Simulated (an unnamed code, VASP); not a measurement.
## Two plane-wave programs on NaAl

File INCAR:

```
SYSTEM = NaAl
PREC = Accurate
ENCUT = 500
EDIFF = 1E-6
ISMEAR = 0
SIGMA = 0.1
LREAL = .False.
LASPH = .True.
NELM = 120
ALGO = Normal
ISIF = 2
LWAVE = .False.
LCHARG = .True.
GGA = PE
LELF = .True.
LVHAR = .True.
NBANDS = 18
GGA_COMPAT = .False.
```

Contents of KPOINTS:

```
regular mesh
0
Gamma
  6 6 2
  0 0 0
```

File POSCAR:

```
NaAl
1.0
    2.5990847805     -1.5497909584      0.0000000000
    2.5990847805      1.5497909584      0.0000000000
   -0.0359134112      0.0000000000     11.0493434246
Na Al
2 2
Direct
    0.0000000000      0.0000000000      0.5000000000
    0.0000000000      0.0000000000      0.0000000000
    0.3434470827      0.3434470827      0.7499223248
    0.6565529173      0.6565529173      0.2500776752
```

Input for the unnamed code:

```yaml
crystal:
  lattice:
    - [2.5990847805, -1.5497909584, 0.0]
    - [2.5990847805, 1.5497909584, 0.0]
    - [-0.0359134112, 0.0, 11.0493434246]
  atoms:
    - { symbol: Na, position: [0.0, 0.0, 0.5] }
    - { symbol: Na, position: [0.0, 0.0, 0.0] }
    - { symbol: Al, position: [0.3434470827, 0.3434470827, 0.7499223248] }
    - { symbol: Al, position: [0.6565529173, 0.6565529173, 0.2500776752] }
basis:
  ecutwfc: 420
kpoints:
  mp_grid: { grid: [6, 6, 2] }
hamiltonian:
  xc: pbe
scf:
  occupations: { method: gaussian, width: 0.1 }
  lower_state_search: "off"
output:
  forces: true
  stress: true
  eigenvalues: true
```

Change from the starting cell: the structure that the rattled cell fell into.

Alike in both runs: task single point; functional PBE; k mesh 6 × 6 × 2; occupations gaussian, width 0.1 eV; no spin polarisation.

|  | VASP | unnamed code |
| --- | --- | --- |
| version | VASP 6.6.1 | unnamed code |
| potentials or method | VASP PAW PBE potentials, release 64 (Na_pv, Al), cutoff 500 eV | scalar-relativistic, plane waves, PAW |
| valence electrons in the cell | 20 | 24 |

|  | VASP | unnamed code | unnamed code less VASP |
| --- | --- | --- | --- |
| gap on the k mesh at the Fermi level (eV) | none | none | - |
| pressure (GPa) | 0.8 | 0.8 | 0.00 |
| traceless stress, the component that is largest in VASP (GPa) | 3.37 | 3.38 | +0.003 |
| rms of the force components (eV/Å) | 0.005 | 0.005 | -0.0001 |

Atom by atom the forces differ by 0.000 eV/Å (rms over components). A gap of «none» marks a metal or a gap that the smearing closes. The functional is the same, so the differences come from potentials, cutoffs and numerics. VASP's potentials hold 20 valence electrons a cell and the unnamed code's 24, so a difference there can come from the potentials and not from the codes.

The k mesh is coarse, so the values compare programs but aren't converged.

Time and hardware:

|  | unnamed code | VASP |
| --- | --- | --- |
| wall time | 2.1 s | not given |
| run on | 1 thread | 1 core |
| processor | Arm Neoverse V1 | Intel Xeon 8259CL |
| launch command | `dft run input.yaml --threads 1 --pin off --max-ram 2048MiB --backend cpu --events-out ev --progress --plain --runs-dir out` | `mpirun -np 1 vasp_std > vasp.out` |

Each time is that of a single run on a host shared with other jobs, which can slow it. A time includes anything else that the run computed. The unnamed code was a development build.
